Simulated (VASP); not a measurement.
# B3As5 (Amm2) in VASP: single point with PBE

Aim: the single point of B3As5 with PBE.

Everything below comes from runs of VASP 6.6.1. Logs are shortened: lines on timing, memory, paths and dates and some standing lists are left out, and cuts for length are marked.

**1. The cell of the first run**

The structure is orthorhombic, space group Amm2 (No. 38). The conventional cell has a = 5.175 Å, b = 9.213 Å, c = 6.343 Å, α = 90.00°, β = 90.00°, γ = 90.00°. B (site symmetry m) has 5 As at 2.03 to 2.37 Å within 2.7 Å. B (site symmetry mm2) has 4 As at 2.12 Å within 2.8 Å. Within 2.8 Å of As (site symmetry 1) lie 3 B at 2.12 to 2.37 Å and 2 As at 2.46 to 2.71 Å. Within 2.7 Å of As (site symmetry mm2) lie 2 B at 2.03 Å.

The cell was generated, and may not be a known phase.

**2. Single point, PBE**

Contents of INCAR:

```
SYSTEM = B3As5
ALGO = Normal
EDIFF = 1E-6
ENCUT = 500
GGA = PE
GGA_COMPAT = .False.
ISIF = 2
ISMEAR = 0
LASPH = .True.
LCHARG = .True.
LELF = .True.
LREAL = .False.
LVHAR = .True.
LWAVE = .False.
NBANDS = 27
NELM = 120
PREC = Accurate
SIGMA = 0.2
```

Contents of KPOINTS:

```
k-points
0
Gamma
  3 4 4
  0 0 0
```

Contents of POSCAR:

```
B3As5
1.0
    5.1753189020      0.0000000000      0.0000000000
    0.0000000000      4.6065888602      3.1713676099
    0.0000000000     -4.6065888602      3.1713676099
B As
3 5
Direct
    0.0000000000      0.4411479052      0.7907413049
    0.0000000000      0.7907413049      0.4411479052
    0.5000000000      0.3087355091      0.3087355091
    0.7380666496      0.1604528892      0.5320576705
    0.2619333504      0.5320576705      0.1604528892
    0.7380666496      0.5320576705      0.1604528892
    0.2619333504      0.1604528892      0.5320576705
    0.0000000000      0.8108865814      0.8108865814
```

Potentials or basis: VASP PAW PBE potentials, release 64 (B, As).

Started as:

```sh
$ cat potpaw_PBE.64/B/POTCAR potpaw_PBE.64/As/POTCAR > POTCAR
$ mpirun -np 1 vasp_std > vasp.out
```

OUTCAR:

```text
SYSTEM = B3As5
   EDIFF = 1E-6
   ENCUT = 500
   GGA = PE
   ISIF = 2
   ISMEAR = 0
   LASPH = .True.
   LREAL = .False.
   NELM = 120
   PREC = Accurate

 ion  position               nearest neighbor table
   1  0.000  0.441  0.791-   8 2.03   7 2.18   4 2.18   5 2.37   6 2.37
   2  0.000  0.791  0.441-   8 2.03   6 2.18   5 2.18   7 2.37   4 2.37
   3  0.500  0.309  0.309-   4 2.12   5 2.12   6 2.12   7 2.12
   4  0.738  0.160  0.532-   3 2.12   1 2.18   2 2.37   7 2.46   7 2.71
   5  0.262  0.532  0.160-   3 2.12   2 2.18   1 2.37   6 2.46   6 2.71
   6  0.738  0.532  0.160-   3 2.12   2 2.18   1 2.37   5 2.46   5 2.71
   7  0.262  0.160  0.532-   3 2.12   1 2.18   2 2.37   4 2.46   4 2.71
   8  0.000  0.811  0.811-   1 2.03   2 2.03

  LATTYP: Found a base centered orthorhombic cell.
 ALAT       =     6.3427352198
 B/A-ratio  =     1.4525559402
 C/A-ratio  =     0.8159443399

  Lattice vectors:

 A1 = (   0.0000000000,   4.6065888602,   3.1713676099)
 A2 = (   0.0000000000,  -4.6065888602,   3.1713676099)
 A3 = (   5.1753189020,   0.0000000000,   0.0000000000)

Analysis of symmetry for initial positions (statically):
=====================================================================
 Subroutine PRICEL returns:
 Original cell was already a primitive cell.

 Routine SETGRP: Setting up the symmetry group for a
 base centered orthorhombic supercell.

 Subroutine GETGRP returns: Found  4 space group operations
 (whereof  4 operations were pure point group operations)
 out of a pool of  8 trial point group operations.

The static configuration has the point symmetry C_2v.

Analysis of symmetry for dynamics (positions and initial velocities):
=====================================================================
 Subroutine PRICEL returns:
 Original cell was already a primitive cell.

 Routine SETGRP: Setting up the symmetry group for a
 base centered orthorhombic supercell.

 Subroutine GETGRP returns: Found  4 space group operations
 (whereof  4 operations were pure point group operations)
 out of a pool of  8 trial point group operations.

The dynamic configuration has the point symmetry C_2v.

 Subroutine INISYM returns: Found  4 space group operations
 (whereof  4 operations are pure point group operations),
 and found     1 'primitive' translations

----------------------------------------------------------------------------------------

                                     Primitive cell

  volume of cell :     151.2144

  direct lattice vectors                    reciprocal lattice vectors
     5.175318902  0.000000000  0.000000000     0.193224808  0.000000000  0.000000000
     0.000000000  4.606588860  3.171367610     0.000000000  0.108540183  0.157660688
     0.000000000 -4.606588860  3.171367610     0.000000000 -0.108540183  0.157660688

  length of vectors
     5.175318902  5.592694650  5.592694650     0.193224808  0.191410198  0.191410198

  position of ions in fractional coordinates (direct lattice)
     0.000000000  0.441147905  0.790741305
     0.000000000  0.790741305  0.441147905
     0.500000000  0.308735509  0.308735509
     0.738066650  0.160452889  0.532057671
     0.261933350  0.532057671  0.160452889
     0.738066650  0.532057671  0.160452889
     0.261933350  0.160452889  0.532057671
     0.000000000  0.810886581  0.810886581

  ion indices of the primitive-cell ions
   primitive index   ion index
                 1           1
                 2           2
                 3           3
                 4           4
                 5           5
                 6           6
                 7           7
                 8           8

----------------------------------------------------------------------------------------

 KPOINTS: k-points

Automatic generation of k-mesh.
 Grid dimensions read from file:
 generate k-points for:    3    4    4

 Generating k-lattice:

  Cartesian coordinates                     Fractional coordinates (reciprocal lattice)
     0.064408269  0.000000000  0.000000000     0.333333333  0.000000000  0.000000000
     0.000000000  0.027135046  0.039415172     0.000000000  0.250000000  0.000000000
     0.000000000 -0.027135046  0.039415172     0.000000000  0.000000000  0.250000000

  Length of vectors
     0.064408269  0.047852550  0.047852550

  Shift w.r.t. Gamma in fractional coordinates (k-lattice)
     0.000000000  0.000000000  0.000000000

 Subroutine IBZKPT returns following result:
 ===========================================

 Found     14 irreducible k-points:

 Following reciprocal coordinates:
            Coordinates               Weight
  0.000000  0.000000  0.000000      1.000000
  0.333333  0.000000  0.000000      2.000000
  0.000000  0.250000  0.000000      4.000000
  0.333333  0.250000  0.000000      8.000000
  0.000000  0.500000  0.000000      2.000000
  0.333333  0.500000  0.000000      4.000000
  0.000000  0.250000  0.250000      2.000000
  0.333333  0.250000  0.250000      4.000000
  0.000000  0.500000  0.250000      4.000000
  0.333333  0.500000  0.250000      8.000000
  0.000000 -0.250000  0.250000      2.000000
  0.333333 -0.250000  0.250000      4.000000
  0.000000  0.500000  0.500000      1.000000
  0.333333  0.500000  0.500000      2.000000
   k-points           NKPTS =     14   k-points in BZ     NKDIM =     14   number of bands    NBANDS=     27
   number of dos      NEDOS =    301   number of ions     NIONS =      8
   total plane-waves  NPLWV =  70560
   dimension x,y,z NGX =    40 NGY =   42 NGZ =   42
   dimension x,y,z NGXF=    80 NGYF=   84 NGZF=   84
   ions per type =               3   5
   NGX,Y,Z   is equivalent  to a cutoff of  12.85, 12.48, 12.48 a.u.
   NGXF,Y,Z  is equivalent  to a cutoff of  25.70, 24.97, 24.97 a.u.
 SYSTEM =  B3As5
   PREC   = accura    normal or accurate (medium, high low for compatibility)
   ISTART =      0    job   : 0-new  1-cont  2-samecut
   ICHARG =      2    charge: 1-file 2-atom 10-const
   ISPIN  =      1    spin polarized calculation?
   LNONCOLLINEAR =      F non collinear calculations
   LSORBIT =      F    spin-orbit coupling
   LASPH  =      T    aspherical Exc in radial PAW
   ENCUT  =  500.0 eV  36.75 Ry    6.06 a.u.   9.44 10.20 10.20*2*pi/ulx,y,z
   NELM   =    120;   NELMIN=  2; NELMDL= -5     # of ELM steps
   EDIFF  = 0.1E-05   stopping-criterion for ELM
   LREAL  =      F    real-space projection
[... 7 lines left out ...]
   TEBEG  =    0.0;   TEEND  =   0.0 temperature during run
   PSTRESS=    0.0 pullay stress
   NELECT =      34.0000    total number of electrons
   NUPDOWN=      -1.0000    fix difference up-down
   EMIN   =  10.00;   EMAX   =-10.00  energy-range for DOS
   EFERMI =   0.00;   METHOD = LEGACY
   ISMEAR =     0;   SIGMA  =   0.20  broadening in eV -4-tet -1-fermi 0-gaus
   EFERMI_NEDOS =   21; number of points for ismear=-14 and -15
   IALGO  =     38    algorithm
   IMIX   =      4    mixing-type and parameters
     AMIX     =   0.40;   BMIX     =  1.00
     AMIX_MAG =   1.60;   BMIX_MAG =  1.00
  volume/ion in A,a.u.               =      18.90       127.56
  Fermi-wavevector in a.u.,A,eV,Ry     =   0.995490  1.881203 13.483369  0.991000
  Thomas-Fermi vector in A             =   2.127513
   LORBIT       =      0    0 simple, 1 ext, 2 COOP (PROOUT), +10 PAW based schemes
   GGA     = PE    functional components
   LHFCALC =     F    Hartree Fock is set to
   AEXX    =    0.0000 exact exchange contribution
   IVDW    =     0    specifies the selected vdW correction
   LEPSILON=     F    determine dielectric tensor
   LRPA    =     F    only Hartree local field effects (RPA)
 non-spin polarized calculation
 Gauss-broadening in eV      SIGMA  =   0.20
  energy-cutoff  :      500.00
  volume of cell :      151.21
 maximum number of plane-waves:      3857
 NGX is ok and might be reduce to    40

 number of electron      33.9999998 magnetization

 Free energy of the ion-electron system (eV)
  ---------------------------------------------------
  ext. energy  EPLUGINS =         0.00000000
  ---------------------------------------------------
  free energy    TOTEN  =       -37.58082410 eV

  energy without entropy =      -37.54653254  energy(sigma->0) =      -37.56367832

 E-fermi :   3.8976     XC(G=0):  -9.4076

 val. band max:        3.7201666919   @ k =   0.0000   0.0000   0.0000
 cond. band min:       3.9850128603   @ k =   0.3333   0.5000   0.2500
 fundamental gap:      0.2648461684
 Fermi energy:         3.8975612558

 k-point     1 :       0.0000    0.0000    0.0000
  band No.  band energies     occupation
      1     -10.9288      2.00000
      2      -8.9949      2.00000
      3      -7.1737      2.00000
      4      -6.2234      2.00000
      5      -4.4448      2.00000
      6      -4.3185      2.00000
[... 19 lines left out ...]
     26      10.3866      0.00000
     27      10.3946      0.00000

 k-point     2 :       0.3333    0.0000    0.0000
  band No.  band energies     occupation
      1     -10.3763      2.00000
      2      -8.7701      2.00000
      3      -8.4138      2.00000
      4      -6.5632      2.00000
      5      -6.2443      2.00000
      6      -4.1282      2.00000
[... 19 lines left out ...]
     26       9.1322      0.00000
     27       9.3092      0.00000

 k-point     3 :       0.0000    0.2500    0.0000
  band No.  band energies     occupation
      1     -10.7334      2.00000
      2      -9.3342      2.00000
      3      -7.1959      2.00000
      4      -6.0314      2.00000
      5      -4.9537      2.00000
      6      -4.4578      2.00000
[... 294 lines left out ...]
      1     -10.2270      2.00000
      2      -9.8071      2.00000
      3      -7.6626      2.00000
      4      -5.5447      2.00000
      5      -5.0679      2.00000
      6      -4.5131      2.00000
[... 19 lines left out ...]
     26       8.5372      0.00000
     27       8.9487      0.00000

 k-point    14 :       0.3333    0.5000    0.5000
  band No.  band energies     occupation
      1      -9.6472      2.00000
      2      -9.2851      2.00000
      3      -7.8921      2.00000
      4      -7.6224      2.00000
      5      -7.3054      2.00000
      6      -3.3149      2.00000
[... 19 lines left out ...]
     26       8.7409      0.00000
     27       9.4323      0.00000

------------------------ aborting loop because EDIFF is reached ----------------------------------------

  FORCE on cell =-STRESS in cart. coord.  units (eV):
  Direction    XX          YY          ZZ          XY          YZ          ZX
  --------------------------------------------------------------------------------------
  -------------------------------------------------------------------------------------
  Total        0.4819357      0.6668213      0.7980243      0.0000000      0.0000000      0.0000000
  in kB        5.1063026      7.0652395      8.4553884      0.0000000      0.0000000      0.0000000
  external PRESSURE =       6.8756435 kB  Pullay stress =       0.0000000 kB

 VOLUME and BASIS-vectors are now :
 -----------------------------------------------------------------------------
  energy-cutoff  :      500.00
  volume of cell :      151.21
      direct lattice vectors                 reciprocal lattice vectors
     5.175318902  0.000000000  0.000000000     0.193224808  0.000000000  0.000000000
     0.000000000  4.606588860  3.171367610     0.000000000  0.108540183  0.157660688
     0.000000000 -4.606588860  3.171367610     0.000000000 -0.108540183  0.157660688

 POSITION                                       TOTAL-FORCE (eV/Angst)
 -----------------------------------------------------------------------------------
      0.00000     -1.61043      3.90677         0.000000     -0.083344     -0.001864
      0.00000      1.61043      3.90677         0.000000      0.083344     -0.001864
      2.58766      0.00000      1.95823         0.000000     -0.000000     -0.006437
      3.81973     -1.71183      2.19621         0.007136     -0.028060     -0.020410
      1.35559      1.71183      2.19621        -0.007136      0.028060     -0.020410
      3.81973      1.71183      2.19621         0.007136      0.028060     -0.020410
      1.35559     -1.71183      2.19621        -0.007136     -0.028060     -0.020410
      0.00000      0.00000      5.14324         0.000000     -0.000000      0.091807
 -----------------------------------------------------------------------------------
    total drift:                                0.000000      0.000000      0.000068

  FREE ENERGIE OF THE ION-ELECTRON SYSTEM (eV)
  ---------------------------------------------------
  free  energy   TOTEN  =       -37.5808240993 eV

  energy  without entropy=      -37.5465325417  energy(sigma->0) =      -37.56367832
```

Run time: 1.8 min. Hardware: 1 thread of Intel Xeon 8259CL, shared host; peak memory 0.26 GiB.

Results:

| Property | Result |
| --- | --- |
| Free energy | -37.5808 eV |
| Pressure | 0.7 GPa |
| Largest force | 0.092 eV/Å |
| Band gap on the k mesh | zero (bands 17 and 18 overlap by 0.35 eV) |

Forces in eV/Å, atoms in the order of the input:
```
B    0.000 -0.083 -0.002
B    0.000  0.083 -0.002
B    0.000  0.000 -0.006
As   0.007 -0.028 -0.020
As  -0.007  0.028 -0.020
As   0.007  0.028 -0.020
As  -0.007 -0.028 -0.020
As   0.000  0.000  0.092
```

Stress tensor (GPa, compression positive):
```
0.51 0.00 0.00
0.00 0.71 0.00
0.00 0.00 0.85
```

Caveat: the k points lie up to 0.40 Å⁻¹ apart; semilocal functionals underestimate gaps, and a narrow one can read as zero.

The gap in the log of VASP goes by the Fermi energy; the results here count the filled bands.